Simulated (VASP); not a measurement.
# K8HPt4 (a cell with a defect) in VASP: notebook, part 2 of 2

VASP 6.6.1.

### Step 3. Single point, PBEsol

Contents of INCAR:

```
PREC = Accurate
ENCUT = 520
EDIFF = 1E-7
ISMEAR = -1
SIGMA = 0.1
LREAL = F
LASPH = T
NELM = 80
ALGO = Normal
ISIF = 2
LWAVE = F
LCHARG = F
GGA = PS
NBANDS = 68
```

Contents of KPOINTS:

```
regular mesh
0
Gamma
  2 2 2
```

Contents of POSCAR:

```
K8HPt4
1.0
    7.5629260000      0.0000000000      0.0000000000
    0.0000000000      7.5629260000      0.0000000000
    0.0000000000      0.0000000000      7.5629260000
K Pt H
8 4 1
Direct
    0.7435749325      0.7532262485      0.7466183962
    0.2336199594      0.2463689684      0.2534773704
    0.2336065387      0.2463943377      0.7460084973
    0.7435933699      0.7532559578      0.2529402470
    0.2336152073      0.7538048481      0.2534708345
    0.7435813926      0.2469227237      0.7466076795
    0.7436010402      0.2468937664      0.2529502501
    0.2336030688      0.7537801984      0.7460143204
   -0.0119427643      0.0000835933     -0.0002408654
    0.4852319809      0.5000782713     -0.0002300413
    0.4893538443      0.0000794351      0.4997656293
   -0.0119636412      0.5000820484      0.4997502832
    0.2733849209      0.5001265530     -0.0003704613
```

Potentials or basis: VASP PAW PBE potentials, release 64 (K_sv, Pt, H).

Command:

```sh
$ cat potpaw_PBE.64/K_sv/POTCAR potpaw_PBE.64/Pt/POTCAR potpaw_PBE.64/H/POTCAR > POTCAR
$ mpirun -np 1 vasp_std > vasp.out
```

Run time: 7.7 min. Hardware: 1 thread of Oxide Virtual Turin-like, shared host; peak memory 0.51 GiB.

It converged, with:

```yaml
Free_energy: -38.4652 eV
Pressure: -0.1 GPa
Largest_force: 0.059 eV/Å
Band_gap_on_the_k_mesh: zero (an odd number of electrons rules out a gap without spin polarisation)
```

Forces in eV/Å, atoms in the order of the input:
```
K   -0.006  0.008 -0.008
K    0.009  0.010 -0.010
K    0.009  0.009  0.010
K   -0.006  0.008  0.008
K    0.009 -0.009 -0.010
K   -0.006 -0.008 -0.008
K   -0.006 -0.008  0.008
K    0.009 -0.009  0.009
Pt   0.000  0.000  0.000
Pt   0.044  0.000  0.000
Pt   0.006  0.000  0.000
Pt   0.000  0.000  0.000
H   -0.059  0.000  0.001
```

Stress tensor (GPa, compression positive):
```
-0.19  0.00  0.00
 0.00 -0.04  0.00
 0.00  0.00 -0.04
```

Levels at points of the mesh, in eV from the Fermi level:
| k point | band 54 | band 55 | band 56 | band 57 | band 58 | band 59 |
| --- | --- | --- | --- | --- | --- | --- |
| (0.00, 0.00, 0.00) | -1.03 | -1.03 | -0.98 | -0.16 | 0.51 | 0.51 |
| (0.50, 0.00, 0.00) | -1.04 | -1.04 | -1.04 | 0.07 | 1.26 | 1.47 |
| (0.00, 0.50, 0.00) | -1.05 | -1.05 | -1.05 | 0.16 | 1.16 | 1.24 |
| (0.00, 0.00, 0.50) | -1.05 | -1.05 | -1.05 | 0.16 | 1.16 | 1.24 |
| (0.50, 0.50, 0.00) | -1.11 | -1.07 | -1.06 | -0.05 | 0.97 | 0.98 |
| (0.00, 0.50, 0.50) | -1.10 | -1.07 | -1.04 | 0.22 | 0.97 | 0.97 |
| (0.50, 0.00, 0.50) | -1.11 | -1.07 | -1.06 | -0.05 | 0.97 | 0.98 |
| (0.50, 0.50, 0.50) | -1.07 | -1.07 | -1.04 | -0.43 | 0.28 | 0.28 |

Caveat: the k points lie up to 0.42 Å⁻¹ apart, too coarse for converged energies and pressures of a metal; the PAW data sets were made with another functional, which shifts forces and pressure a little; spin-orbit coupling is left out, which moves the levels of the heavy elements.

### Step 4. Single point, PBEsol

Contents of INCAR:

```
PREC = Accurate ; ENCUT = 520
EDIFF = 1E-6 ; ISMEAR = -1
SIGMA = 0.1 ; LREAL = False
LASPH = True ; NELM = 60
ALGO = Normal ; ISIF = 2
LWAVE = False ; LCHARG = False
GGA = PS ; NBANDS = 68
```

Contents of KPOINTS:

```
Automatic mesh
0
Gamma
  2 2 2
```

Contents of POSCAR:

```
K8HPt4
1.0
    7.5629260000      0.0000000000      0.0000000000
    0.0000000000      7.5629260000      0.0000000000
    0.0000000000      0.0000000000      7.5629260000
K Pt H
8 4 1
Direct
    0.7455232274      0.7566305686      0.7457210344
    0.2523393724      0.2665021448      0.2525428650
    0.2523605282      0.2665065082      0.7470587442
    0.7455134428      0.7566300397      0.2539252665
    0.2537409463      0.7566173462      0.2539392822
    0.7468032875      0.2665061115      0.7470118047
    0.7468268234      0.2665078304      0.2525875567
    0.2537351284      0.7566250152      0.7457030520
   -0.0003872840      0.0173755502     -0.0001861713
    0.4996162861      0.5133125724     -0.0001896092
    0.4996000225      0.0115219956      0.4998098620
   -0.0003941596      0.5133097957      0.4998175309
   -0.0005167312      0.2293830457     -0.0002480521
```

Potentials or basis: VASP PAW PBE potentials, release 64 (K_sv, Pt, H).

Command:

```sh
$ cat potpaw_PBE.64/K_sv/POTCAR potpaw_PBE.64/Pt/POTCAR potpaw_PBE.64/H/POTCAR > POTCAR
$ mpirun -np 1 vasp_std > vasp.out
```

OUTCAR:

```text
PREC = Accurate
   ENCUT = 520
   EDIFF = 1E-6
   ISMEAR = -1
   LREAL = False
   LASPH = True
   NELM = 60
   ISIF = 2
   GGA = PS

 ion  position               nearest neighbor table
   1  0.746  0.757  0.746-  12 3.25  10 3.25  11 3.26   9 3.36   6 3.71   8 3.72   4 3.72
   2  0.252  0.267  0.253-  12 3.26  10 3.26  11 3.27   9 3.29   5 3.71   7 3.74   3 3.74
   3  0.252  0.267  0.747-  12 3.26  10 3.26  11 3.27   9 3.30   8 3.71   6 3.74   2 3.74
   4  0.746  0.757  0.254-  12 3.25  10 3.25  11 3.26   9 3.36   7 3.71   5 3.72   1 3.72
   5  0.254  0.757  0.254-  10 3.25  12 3.25  11 3.26   9 3.36   2 3.71   8 3.72   4 3.72
   6  0.747  0.267  0.747-  10 3.26  12 3.26  11 3.27   9 3.30   1 3.71   7 3.74   3 3.74
   7  0.747  0.267  0.253-  10 3.26  12 3.26  11 3.27   9 3.30   4 3.71   6 3.74   2 3.74
[... 788 lines left out ...]
     7.562926000  0.000000000  0.000000000     0.132223957  0.000000000  0.000000000
     0.000000000  7.562926000  0.000000000     0.000000000  0.132223957  0.000000000
     0.000000000  0.000000000  7.562926000     0.000000000  0.000000000  0.132223957

 POSITION                                       TOTAL-FORCE (eV/Angst)
 -----------------------------------------------------------------------------------
      5.63834      5.72234      5.63983         0.009033      0.012365      0.009051
      1.90842      2.01554      1.90996         0.010679      0.001129      0.010773
      1.90858      2.01557      5.64995         0.010522      0.001132     -0.010775
      5.63826      5.72234      1.92042         0.009089      0.012336     -0.009091
      1.91902      5.72224      1.92052        -0.009190      0.012307     -0.009162
      5.64802      2.01557      5.64960        -0.010503      0.001145     -0.010474
      5.64820      2.01558      1.91030        -0.010645      0.001127      0.010480
      1.91898      5.72230      5.63970        -0.009175      0.012319      0.009114
      7.56000      0.13141      7.56152        -0.000261     -0.065111     -0.000108
      3.77856      3.88214      7.56149        -0.000078     -0.014257      0.000045
      3.77844      0.08714      3.78003         0.000033     -0.001599     -0.000009
      7.55995      3.88212      3.78008         0.000047     -0.014237     -0.000061
      7.55902      1.73481      7.56105         0.000449      0.041343      0.000217
 -----------------------------------------------------------------------------------
    total drift:                               -0.000237      0.000125     -0.000110

  FREE ENERGIE OF THE ION-ELECTRON SYSTEM (eV)
  ---------------------------------------------------
  free  energy   TOTEN  =       -38.4650011987 eV

  energy  without entropy=      -38.3532065094  energy(sigma->0) =      -38.40910385
```

OSZICAR:

```text
N       E                     dE             d eps       ncg     rms          rms(c)
DAV:   1     0.857987355442E+03    0.85799E+03   -0.51012E+04  1088   0.147E+03
DAV:   2     0.360363502035E+02   -0.82195E+03   -0.78462E+03  1244   0.397E+02
DAV:   3    -0.371240984311E+02   -0.73160E+02   -0.71637E+02  1424   0.982E+01
DAV:   4    -0.408574980112E+02   -0.37334E+01   -0.37077E+01  1668   0.202E+01
DAV:   5    -0.411415230420E+02   -0.28403E+00   -0.28394E+00  1552   0.379E+00    0.122E+01
DAV:   6    -0.388663747553E+02    0.22751E+01   -0.92784E+00  1236   0.736E+00    0.108E+01
DAV:   7    -0.385684072588E+02    0.29797E+00   -0.99768E-01  1388   0.283E+00    0.587E+00
DAV:   8    -0.384485464458E+02    0.11986E+00   -0.37641E-01  1252   0.183E+00    0.110E+00
DAV:   9    -0.384591674217E+02   -0.10621E-01   -0.65670E-02  1448   0.760E-01    0.398E-01
DAV:  10    -0.384622783528E+02   -0.31109E-02   -0.73334E-03  1220   0.240E-01    0.154E-01
DAV:  11    -0.384643555438E+02   -0.20772E-02   -0.19572E-03  1296   0.140E-01    0.547E-02
DAV:  12    -0.384648141055E+02   -0.45856E-03   -0.48729E-04  1256   0.658E-02    0.275E-02
DAV:  13    -0.384649774406E+02   -0.16334E-03   -0.24475E-04  1168   0.368E-02    0.166E-02
DAV:  14    -0.384649989538E+02   -0.21513E-04   -0.62999E-05  1172   0.199E-02    0.805E-03
DAV:  15    -0.384650006789E+02   -0.17251E-05   -0.13547E-05   912   0.972E-03    0.200E-03
DAV:  16    -0.384650011987E+02   -0.51978E-06   -0.11513E-06   744   0.347E-03
   1 F= -.38465001E+02 E0= -.38409104E+02  d E =-.111795E+00
```

stdout:

```text
POSCAR found type information on POSCAR K PtH
 POSCAR found :  3 types and      13 ions
 scaLAPACK will be used
 -----------------------------------------------------------------------------
|                                                                             |
|                                                                             |
|     You enforced a specific xc type in the INCAR file but a different       |
|     I HOPE YOU KNOW WHAT YOU ARE DOING!                                     |
|                                                                             |
 -----------------------------------------------------------------------------

 LDA part: xc-table for (Slater+PW92), standard interpolation
 POSCAR, INCAR and KPOINTS ok, starting setup
 FFT: planning ... GRIDC
 FFT: planning ... GRID_SOFT
 FFT: planning ... GRID
 WAVECAR not read
 entering main loop
```

It took 9.2 min on 1 thread of Oxide Virtual Turin-like, shared host; peak memory 0.51 GiB.

What came out:

```yaml
Free_energy: -38.4650 eV
Pressure: -0.1 GPa
Largest_force: 0.065 eV/Å
Band_gap_on_the_k_mesh: zero (an odd number of electrons rules out a gap without spin polarisation)
```

Forces in eV/Å, atoms in the order of the input:
```
K    0.009  0.012  0.009
K    0.011  0.001  0.011
K    0.011  0.001 -0.011
K    0.009  0.012 -0.009
K   -0.009  0.012 -0.009
K   -0.011  0.001 -0.010
K   -0.011  0.001  0.010
K   -0.009  0.012  0.009
Pt   0.000 -0.065  0.000
Pt   0.000 -0.014  0.000
Pt   0.000 -0.002  0.000
Pt   0.000 -0.014  0.000
H    0.000  0.041  0.000
```

Stress tensor (GPa, compression positive):
```
-0.03  0.00  0.00
 0.00 -0.20  0.00
 0.00  0.00 -0.03
```

Levels at points of the mesh, in eV from the Fermi level:
| k point | band 52 | band 53 | band 54 | band 55 | band 56 | band 57 | band 58 | band 59 | band 60 | band 61 |
| --- | --- | --- | --- | --- | --- | --- | --- | --- | --- | --- |
| (0.00, 0.00, 0.00) | -1.05 | -1.05 | -1.03 | -1.03 | -0.98 | -0.16 | 0.51 | 0.51 | 1.46 | 2.47 |
| (0.50, 0.00, 0.00) | -1.08 | -1.07 | -1.05 | -1.05 | -1.05 | 0.16 | 1.17 | 1.24 | 1.49 | 1.57 |
| (0.00, 0.50, 0.00) | -1.10 | -1.05 | -1.04 | -1.04 | -1.04 | 0.06 | 1.26 | 1.47 | 1.47 | 1.61 |
| (0.00, 0.00, 0.50) | -1.08 | -1.07 | -1.05 | -1.05 | -1.05 | 0.16 | 1.17 | 1.24 | 1.49 | 1.57 |
| (0.50, 0.50, 0.00) | -1.11 | -1.11 | -1.10 | -1.07 | -1.06 | -0.05 | 0.97 | 0.98 | 1.03 | 1.92 |
| (0.00, 0.50, 0.50) | -1.11 | -1.11 | -1.10 | -1.07 | -1.06 | -0.05 | 0.97 | 0.98 | 1.03 | 1.92 |
| (0.50, 0.00, 0.50) | -1.12 | -1.10 | -1.10 | -1.07 | -1.04 | 0.22 | 0.97 | 0.97 | 0.99 | 1.00 |
| (0.50, 0.50, 0.50) | -1.07 | -1.07 | -1.06 | -1.06 | -1.04 | -0.43 | 0.28 | 0.28 | 0.29 | 1.96 |

Caveat: the k points lie up to 0.42 Å⁻¹ apart, too coarse for converged energies and pressures of a metal; the PAW data sets were made with another functional, which shifts forces and pressure a little; spin-orbit coupling is left out, which moves the levels of the heavy elements.
